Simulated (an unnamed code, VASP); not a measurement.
## Two plane-wave programs on Pd

The input INCAR:

```
ALGO     = Normal         # electronic algorithm
EDIFF    = 1E-6           # SCF threshold, eV
ENCUT    = 520            # plane-wave cutoff, eV
GGA      = PE             # functional
ISIF     = 2              # what is computed and relaxed
ISMEAR   = -1             # smearing method
LASPH    = True           # aspherical terms in the spheres
LCHARG   = False          # write CHGCAR
LREAL    = False          # projectors in reciprocal space
LWAVE    = False          # write WAVECAR
NBANDS   = 33             # bands
NELM     = 60             # most SCF steps
PREC     = Accurate       # precision mode
SIGMA    = 0.05           # smearing width, eV
```

File KPOINTS:

```
k-points
0
Gamma
  12 12 1
```

POSCAR

```
Pd
1.0
    2.7888697457      0.0000000000      0.0000000000
    0.0000000000      2.7888697457      0.0000000000
    0.0000000000      0.0000000000     23.8881000000
Pd
5
Direct
    0.0000000000      0.0000000000      0.3368137274
    0.5000000000      0.5000000000      0.4180431711
    0.0000000000      0.0000000000      0.5000000001
    0.5000000000      0.5000000000      0.5819568293
    0.0000000000      0.0000000000      0.6631862723
```

Input for the unnamed code:

```yaml
crystal:
  lattice:
    - [2.7888697457, 0.0, 0.0]
    - [0.0, 2.7888697457, 0.0]
    - [0.0, 0.0, 23.8881]
  atoms:
    - { symbol: Pd, position: [0.0, 0.0, 0.3368137274] }
    - { symbol: Pd, position: [0.5, 0.5, 0.4180431711] }
    - { symbol: Pd, position: [0.0, 0.0, 0.5000000001] }
    - { symbol: Pd, position: [0.5, 0.5, 0.5819568293] }
    - { symbol: Pd, position: [0.0, 0.0, 0.6631862723] }
kpoints:
  mp_grid: { grid: [12, 12, 1] }
scf:
  occupations: { method: fermi_dirac, width: 0.05 }
hamiltonian:
  xc: pbe
  pseudopotentials: { kind: paw }
output:
  forces: true
  stress: true
  eigenvalues: true
  core_levels:
    shells: { Pd: ["3d"] }
    counted_from: fermi_level
    add_spin: false
```

Alike in both runs: task single point; functional PBE; k mesh 12 × 12 × 1; occupations fermi-dirac, width 0.05 eV; no spin polarisation.

|  | VASP | unnamed code |
| --- | --- | --- |
| version | VASP 6.6.1 | unnamed code |
| potentials or method | VASP PAW PBE potentials, release 64 (Pd) | PAW with the unnamed code's default frozen-core files, scalar-relativistic |
| plane-wave cutoff (eV) | 520 | 420 |
| valence electrons in the cell | 50 | 90 |

The unnamed code gave:

| Item | Value |
| --- | --- |
| rms of the force components (eV/Å) | 0.001 |

Problem. Which values does VASP return?

Solution. rms of the force components (eV/Å): 0.004.

Atom by atom the forces differ by 0.005 eV/Å (rms over components). VASP's potentials hold 50 valence electrons a cell and the unnamed code's 90, so a difference there can come from the potentials and not from the codes.

Run times:

- unnamed code: 65 s of wall time on 2 threads of an Arm Neoverse V1, started by `dft run input.yaml --threads 2 --pin off --max-ram 4096MiB --backend cpu --events-out ev --progress --plain --runs-dir out`.

Each time is that of a single run on a host shared with other jobs, which can slow it. A run may also have computed things that aren't shown. The unnamed code was a development build. These times show the scale of the cost.
